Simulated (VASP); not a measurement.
Input of a VASP 6.6.1 run:

The input INCAR:

```
SYSTEM = SrTiO3
PREC = Accurate
ENCUT = 600
EDIFF = 1E-6
ISMEAR = 0
SIGMA = 0.02
LREAL = .FALSE.
LASPH = .TRUE.
NELM = 120
ALGO = Normal
ISIF = 2
LWAVE = .FALSE.
LCHARG = .FALSE.
GGA = PS
NBANDS = 28
GGA_COMPAT = .FALSE.
```

Contents of KPOINTS:

```
Automatic mesh
0
G
  8 8 8
  0 0 0
```

Contents of POSCAR:

```
SrTiO3
1.0
    4.0106576171      0.0000000000      0.0000000000
    0.0000000000      4.0106576171      0.0000000000
    0.0000000000      0.0000000000      3.8276160987
Sr O Ti
1 3 1
Direct
    0.0000000000      0.0000000000      0.0000000000
    0.5000000000      0.5000000000      0.0000000000
    0.0000000000      0.5000000000      0.5000000000
    0.5000000000      0.0000000000      0.5000000000
    0.5000000000      0.5000000000      0.5000000000
```

Potentials or basis: VASP PAW PBE potentials, release 64 (Sr_sv, O, Ti_sv).

Run with:

```sh
$ cat potpaw_PBE.64/Sr_sv/POTCAR potpaw_PBE.64/O/POTCAR potpaw_PBE.64/Ti_sv/POTCAR > POTCAR
$ mpirun -np 1 vasp_std > vasp.out
```

**Question.** What does it give for the pressure?

**Answer.** -6.4 GPa.

**Question.** What does it give for the band gap on the k mesh?

**Answer.** 1.68 eV (least direct gap 2.04 eV).

Stress tensor (GPa, compression positive):
```
-9.85  0.00  0.00
 0.00 -9.85  0.00
 0.00  0.00  0.51
```

Caveat: the stress differs along the axes, from -10 to 1 GPa; the PAW data sets were made with another functional, which shifts forces and pressure a little. A k mesh can miss the band edges.

Time and hardware: the PBEsol single point behind this (5 atoms in its input) took 2.4 min of wall time on one MPI rank of Intel Xeon 8481C. The host was shared, so the time is rough.
